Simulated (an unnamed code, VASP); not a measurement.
**Two plane-wave programs on Ta2InS4**

INCAR

```
SYSTEM = Ta2InS4
  PREC = Accurate
  ENCUT = 400
  EDIFF = 1E-6
  ISMEAR = -1
  SIGMA = 0.05
  LREAL = .FALSE.
  LASPH = .TRUE.
  NELM = 120
  ALGO = Normal
  ISIF = 2
  LWAVE = .FALSE.
  LCHARG = .TRUE.
  LDIPOL = .TRUE.
  IDIPOL = 3
  DIPOL = 0.5 0.5 0.500
  GGA = PE
  LELF = .TRUE.
  LVHAR = .TRUE.
  LVACPOTAV = .TRUE.
  NBANDS = 38
  GGA_COMPAT = .FALSE.
  NELMDL = -8
```

Contents of KPOINTS:

```
Automatic mesh
0
G
  9 9 1
  0 0 0
```

File POSCAR:

```
Ta2InS4
1.0
    3.3157507391      0.0000000000      0.0000000000
   -1.6578753696      2.8715243727      0.0000000000
    0.0000000000      0.0000000000     26.9367971823
S Ta In
4 2 1
Direct
    0.6666666700      0.3333333400      0.2784295382
    0.6666666700      0.3333333400      0.3937510069
    0.6666666700      0.3333333400      0.6062489931
    0.6666666700      0.3333333400      0.7215704618
    0.0000000000      0.0000000000      0.3360902725
    0.0000000000      0.0000000000      0.6639097275
    0.6666666700      0.3333333400      0.5000000000
```

The input input.yaml:

```yaml
crystal:
  lattice:
    - [3.3157507391, 0.0, 0.0]
    - [-1.6578753696, 2.8715243727, 0.0]
    - [0.0, 0.0, 26.9367971823]
  atoms:
    - { symbol: S, position: [0.66666667, 0.33333334, 0.2784295382] }
    - { symbol: Ta, position: [0.0, 0.0, 0.3360902725] }
    - { symbol: S, position: [0.66666667, 0.33333334, 0.3937510069] }
    - { symbol: In, position: [0.66666667, 0.33333334, 0.5] }
    - { symbol: S, position: [0.66666667, 0.33333334, 0.6062489931] }
    - { symbol: Ta, position: [0.0, 0.0, 0.6639097275] }
    - { symbol: S, position: [0.66666667, 0.33333334, 0.7215704618] }
hamiltonian:
  xc: pbe
  pseudopotentials: { kind: paw }
kpoints:
  mp_grid: { grid: [9, 9, 1] }
scf:
  occupations: { method: fermi_dirac, width: 0.05 }
output:
  forces: true
  eigenvalues: true
efield:
  axis: 3
  dipole_correction: true
  ramp_width: 0.04
```

Alike in both runs: task single point; functional PBE; k mesh 9 × 9 × 1; occupations fermi-dirac, width 0.05 eV; no spin polarisation.

|  | VASP | unnamed code |
| --- | --- | --- |
| version | VASP 6.6.1 | unnamed code |
| potentials or method | VASP PAW PBE potentials, release 64 (S, Ta_pv, In_d) | unnamed-code PAW |
| plane-wave cutoff (eV) | 400 | 420 |
| valence electrons in the cell | 59 | 63 |

```csv
,VASP,unnamed code,unnamed code less VASP
gap on the k mesh at the Fermi level (eV),none,none,-
rms of the force components (eV/Å),0.121,0.118,-0.0026
"work function, face that differs most (eV)",5.75,5.76,+0.018
```

A gap of «none» marks a metal or a gap that the smearing closes. With one functional, cell and mesh, what is left measures potentials, basis and numerics. VASP's potentials hold 59 valence electrons a cell and the unnamed code's 63, so a difference there can come from the potentials and not from the codes.

Spin-orbit coupling is off throughout.

Cost of the runs:

- unnamed code: 2.7 s of wall time on 4 threads of an Arm Neoverse V1, started by `dft run input.yaml --threads 4 --pin off --max-ram 11264MiB --backend cpu --events-out ev --progress --plain --runs-dir out`.

Each time is that of a single run on a host shared with other jobs, which can slow it. A time includes anything else that the run computed. The unnamed code was a development build.
